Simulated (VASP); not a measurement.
Wanted: the native input for a VASP 6.6.1 run.

```yaml
Task: single point
Functional: PBE
Potentials_or_basis: VASP PAW PBE potentials, release 64 (Fe)
Cutoff: 520 eV
k_mesh: 8 × 8 × 8
Occupations: gaussian, width 0.1 eV
Spin: collinear spin, ferromagnetic start
Starting_moments: "[4.0] μB"
Dipole_correction: no
Further_INCAR_settings: ALGO = Normal; EDIFF = 1e-07; NBANDS = 14
```

The structure of Fe lies in POSCAR:

```
Fe
1.0
   -1.4757593923      1.4145972485      1.2586413651
    1.4821712352     -1.5035262893      1.3539822488
    1.3156840536      1.3434509506     -1.3475704058
Fe
1
Direct
    0.0000000000      0.0000000000      0.0000000000
```

The input as run:

INCAR

```
SYSTEM = Fe
  PREC = Accurate
  ENCUT = 520
  EDIFF = 1E-7
  ISMEAR = 0
  SIGMA = 0.1
  LREAL = .False.
  LASPH = .True.
  NELM = 150
  ALGO = Normal
  ISIF = 2
  LWAVE = .False.
  LCHARG = .False.
  ISPIN = 2
  MAGMOM = 4
  LORBIT = 11
  LMAXMIX = 4
  GGA = PE
  NBANDS = 14
```

KPOINTS

```
Automatic mesh
0
Gamma
  8 8 8
  0 0 0
```

Potentials or basis: VASP PAW PBE potentials, release 64 (Fe).

The run is started by

```bash
$ cat potpaw_PBE.64/Fe/POTCAR > POTCAR
$ mpirun -np 1 vasp_std > vasp.out
```

Results of the run:

```yaml
Pressure: 36.2 GPa
Band_gap_on_the_k_mesh: zero (filled and empty bands overlap)
Net_moment: 1.98 μB per cell
Site_moments: Fe +1.96 μB
Valence_electrons_inside_the_program's_atomic_spheres: Fe 7.59
```

Caveat: the k points lie up to 0.43 Å⁻¹ apart.

It took 44 s on 1 thread of Intel(R) Xeon(R) Platinum 8488C (Sapphire Rapids) (shared host), peak memory 0.17 GiB.
